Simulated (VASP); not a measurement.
# MgO: single point with PBE

The system is MgO.

```xyz
4
Lattice="3.4576 0.0000 0.0000 -1.7288 2.9944 0.0000 0.0000 0.0000 4.1436" Properties=species:S:1:pos:R:3 pbc="T T T"
Mg    1.7288    0.9981    3.1077
Mg    0.0000    1.9963    1.0359
O     1.7288    0.9981    1.0359
O     0.0000    1.9963    3.1077
```

This cell differs from its parent crystal: strained.

```
Program                : VASP 6.6.1
Task                   : single point
Functional             : PBE
Potentials or basis    : VASP PAW PBE potentials, release 64 (Mg, O)
Cutoff                 : 600 eV
k mesh                 : 9 × 9 × 6
Occupations            : gaussian, width 0.02 eV
Spin                   : no spin polarisation
Dipole correction      : no
Further INCAR settings : ALGO = Normal; EDIFF = 1e-06; NBANDS = 16
```

```
Pressure               : 7.6 GPa
Band gap on the k mesh : 3.57 eV
```

Stress tensor (GPa, compression positive):
```
7.16 0.00 0.00
0.00 7.16 0.00
0.00 0.00 8.40
```

Levels at points of the mesh, in eV from the valence-band top:
```tsv
k point	band 5	band 6	band 7	band 8	band 9	band 10	band 11	band 12
(0.00, 0.00, 0.00)	-1.79	-0.84	-0.84	0.00	3.57	9.70	12.46	12.72
(0.00, 0.00, 0.50)	-1.33	-1.33	-1.33	-1.33	6.61	6.61	13.08	13.08
```

Wall time 25 s on 1 thread of AMD EPYC 7R43 64-Core Processor (Zen 3), on a shared host, peak memory 0.16 GiB.

Caveat: the cell differs from its parent crystal (strained); the cell stands under pressure.
